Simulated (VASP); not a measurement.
Write the native input for VASP 6.6.1 that does the following.

```yaml
Task: single point
Functional: PBEsol
Potentials_or_basis: VASP PAW PBE potentials, release 64 (Li_sv, H)
Cutoff: 520 eV
k_mesh: 9 × 9 × 2
Occupations: gaussian, width 0.05 eV
Spin: no spin polarisation
Dipole_correction: no
Further_INCAR_settings: ALGO = Normal; EDIFF = 1e-06; NBANDS = 24
```

The structure of LiH lies in POSCAR:

```
LiH
1.0
    1.9895719486     -1.9895719486      0.0000000000
    1.9895719486      0.0000000000     -1.9895719486
    9.6903386018      9.6903386018      9.6903386018
Li H
6 6
Direct
    1.0000000000      0.0000000000      0.3079725122
    0.3333333333      0.3333333333      0.1710958401
    0.6666666667      0.6666666667      0.4448491842
    1.0000000000      1.0000000000      0.7186025284
    0.3333333333      0.3333333333      0.5817258563
    0.6666666667      0.6666666667      0.0342191680
    0.6666666667      0.6666666667      0.2395341761
    0.0000000000      0.0000000000      0.1026575041
    0.3333333333      0.3333333333      0.3764108482
    0.6666666667      0.6666666667      0.6501641923
    1.0000000000      1.0000000000      0.5132875203
    0.3333333333      0.3333333333      0.7870408644
```

This cell differs from its parent crystal: the distance across one plane changed.

One way to write it, as run:

INCAR

```
SYSTEM = LiH
ALGO = Normal
EDIFF = 1E-6
ENCUT = 520
GGA = PS
ISIF = 2
ISMEAR = 0
LASPH = .True.
LCHARG = .True.
LELF = .True.
LREAL = .False.
LVHAR = .True.
LWAVE = .False.
NBANDS = 24
NELM = 80
PREC = Accurate
SIGMA = 0.05
```

KPOINTS

```
k-points
0
Gamma
  9 9 2
  0 0 0
```

Potentials or basis: VASP PAW PBE potentials, release 64 (Li_sv, H).

Command:

```sh
$ cat potpaw_PBE.64/Li_sv/POTCAR potpaw_PBE.64/H/POTCAR > POTCAR
$ mpirun -np 1 vasp_std > vasp.out
```

It gave:

```yaml
Largest_force: 0.530 eV/Å
Band_gap_on_the_k_mesh: zero (bands 12 and 13 overlap by 1.01 eV)
```

Caveat: the cell differs from its parent crystal (the distance across one plane changed); the PAW data sets were made with another functional, which shifts forces and pressure a little.

Run time: 2.3 min on 1 thread of Oxide Virtual Turin-like Processor, on a shared host, peak memory 0.21 GiB.
